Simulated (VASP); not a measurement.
# CsCd2: single point with PBE

Crystal: CsCd2.

```
Cs Cd
1.0
     6.68628    0.00000    0.00000
     0.00000    3.12511    3.13445
     0.00000   -3.12511    3.13445
Cs Cd
1 2
Direct
  0.00000 0.54093 0.54093
  0.50000 0.04405 0.54393
  0.50000 0.54393 0.04405
```

The cell was generated, and may not be a known phase.

```yaml
Program: VASP 6.6.1
Task: single point
Functional: PBE
Potentials_or_basis: VASP PAW PBE potentials, release 64 (Cs_sv, Cd)
Cutoff: 500 eV
k_mesh: 3 × 5 × 5
Occupations: gaussian, width 0.2 eV
Spin: no spin polarisation
```

```json
{"Pressure": "0.2 GPa", "Largest force": "0.006 eV/Å", "Band gap on the k mesh": "zero (an odd number of electrons rules out a gap without spin polarisation)"}
```

Forces in eV/Å, atoms in the order of the input:
```
Cs   0.000  0.000  0.005
Cd   0.000 -0.005 -0.002
Cd   0.000  0.005 -0.002
```

Stress tensor (GPa, compression positive):
```
0.35 0.00 0.00
0.00 0.14 0.00
0.00 0.00 0.09
```

Levels at points of the mesh, in eV from the Fermi level:
| k point | band 13 | band 14 | band 15 | band 16 | band 17 | band 18 | band 19 | band 20 |
| --- | --- | --- | --- | --- | --- | --- | --- | --- |
| (0.00, 0.00, 0.00) | -8.31 | -8.03 | -5.81 | -0.09 | 0.22 | 0.94 | 1.93 | 1.96 |

Run time: 33 s on 1 thread of Intel Xeon 8481C, on a shared host, peak memory 0.23 GiB.

Caveat: spin-orbit coupling is left out, which moves the levels of the heavy elements.
